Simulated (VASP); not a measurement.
A run of VASP 6.6.1:

INCAR

```
SYSTEM = GeCCl2
PREC = Accurate ; ENCUT = 520
EDIFF = 1E-6 ; ISMEAR = 0
SIGMA = 0.01 ; LREAL = .FALSE.
LASPH = .TRUE. ; NELM = 120
ALGO = Normal ; ISIF = 2
LWAVE = .FALSE. ; LCHARG = .TRUE.
LDIPOL = .TRUE. ; IDIPOL = 3
DIPOL = 0.5 0.5 0.302 ; GGA = PE
LELF = .TRUE. ; LVHAR = .TRUE.
LVACPOTAV = .TRUE. ; NBANDS = 24
GGA_COMPAT = .FALSE. ; NELMDL = -8
```

Contents of KPOINTS:

```
Automatic mesh
0
G
  6 6 1
  0 0 0
```

POSCAR

```
GeCCl2
1.0
    3.3707199490      0.0000000000      0.0000000000
   -1.6853599745      2.9191291049      0.0000000000
    0.0000000000      0.0000000000     32.7574666640
C Ge Cl
1 1 2
Direct
    0.3333333333      0.6666666667      0.3137727492
    0.6666666667      0.3333333333      0.2956253825
    0.3333333333      0.6666666667      0.3690194296
    0.6666666667      0.3333333333      0.2307296663
```

Potentials or basis: VASP PAW PBE potentials, release 64 (C, Ge_d, Cl).

Command:

```sh
$ cat potpaw_PBE.64/C/POTCAR potpaw_PBE.64/Ge_d/POTCAR potpaw_PBE.64/Cl/POTCAR > POTCAR
$ mpirun -np 1 vasp_std > vasp.out
```

Hardware: 1 thread of Intel Xeon 8481C, with other jobs on the host.

Question: Estimate the wall time of this run.

Answer: Run time: 2.8 min on 1 thread of Intel Xeon 8481C, with other jobs on the host, peak memory 0.45 GiB. Counts: scf iterations 26, k points 7.
